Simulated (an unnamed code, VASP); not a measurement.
## One calculation of TiO2, two programs

The input INCAR:

```
  PREC = Accurate
  ENCUT = 520
  EDIFF = 1E-6
  ISMEAR = 0
  SIGMA = 0.02
  LREAL = F
  LASPH = T
  NELM = 150
  ALGO = Normal
  ISIF = 2
  LWAVE = F
  LCHARG = T
  LMAXMIX = 4
  LDAU = T
  LDAUTYPE = 2
  LDAUL = 2 -1
  LDAUU = 4 0
  LDAUJ = 0 0
  LDAUPRINT = 1
  GGA = PE
  LELF = T
  LVHAR = T
  NBANDS = 33
```

The input KPOINTS:

```
Automatic mesh
0
Gamma
  8 8 8
```

The input POSCAR:

```
TiO2
1.0
   -1.9089568622      1.9089568622      4.8878380517
    1.9089568622     -1.9089568622      4.8878380517
    1.9089568622      1.9089568622     -4.8878380517
Ti O
2 4
Direct
    0.0000000000      0.0000000000      0.0000000000
    0.7500000000      0.2500000000      0.5000000000
    0.2053163549      0.2053163549      0.0000000000
    0.9553163549      0.4553163549      0.5000000000
    0.5446836451      0.0446836451      0.5000000000
    0.7946836451      0.7946836451      0.0000000000
```

Input for the unnamed code:

```yaml
crystal:
  lattice:
    - [-1.9089568661, 1.9089568661, 4.8878380105]
    - [1.9089568661, -1.9089568661, 4.8878380105]
    - [1.9089568661, 1.9089568661, -4.8878380105]
  atoms:
    - { symbol: Ti, position: [0.0, 0.0, 0.0] }
    - { symbol: Ti, position: [0.75, 0.25, 0.5] }
    - { symbol: O, position: [0.2053163536, 0.2053163536, 0.0] }
    - { symbol: O, position: [0.9553163536, 0.4553163536, 0.5] }
    - { symbol: O, position: [0.5446836464, 0.0446836464, 0.5] }
    - { symbol: O, position: [0.7946836464, 0.7946836464, 0.0] }
basis:
  ecutwfc: 420
kpoints:
  mp_grid: { grid: [8, 8, 8] }
  band_path: { path: [VBM, CBM], npoints: 2 }
hamiltonian:
  xc: pbe
  hubbard: { sites: [{ species: Ti, l: d, u_eff: 4.0 }] }
scf:
  occupations: { method: gaussian, width: 0.02 }
output:
  forces: false
  stress: false
  eigenvalues: true
checkpoint:
  read: start.run
  write: ck
  compress: false
  write_wavefunctions: false
  write_every: 100000
```

Alike in both runs: task single point; functional PBE; k mesh 8 × 8 × 8; occupations gaussian, width 0.02 eV; no spin polarisation; Hubbard terms Ti d U = 4.0 eV.

|  | VASP | unnamed code |
| --- | --- | --- |
| version | VASP 6.6.1 | unnamed code |
| potentials or method | VASP PAW PBE potentials, release 64 (Ti_sv, O) | scalar-relativistic, plane waves, PAW |
| plane-wave cutoff (eV) | 520 | 420 |
| valence electrons in the cell | 48 | 48 |

```csv
,VASP,unnamed code,unnamed code less VASP
gap on the k mesh at the Fermi level (eV),2.68,2.64,-0.039
least direct gap on the mesh (eV),2.95,2.91,-0.041
```

The programs project onto different local orbitals, so the same U acts differently, and such runs can settle in different states.

Run times:

|  | unnamed code | VASP |
| --- | --- | --- |
| wall time | 6.8 s | not given |
| run on | 2 threads | 1 core |
| processor | Arm Neoverse V2 | Intel Xeon Platinum 8259CL (Skylake/Cascade Lake) |
| launch command | `dft run input.yaml --threads 2 --pin off --max-ram 5120MiB --backend cpu --events-out ev --progress --plain --runs-dir out` | `mpirun -np 1 vasp_std > vasp.out` |

Each run was timed once on a host shared with other jobs, which can slow it. A time includes anything else that the run computed. The unnamed code was a development build.
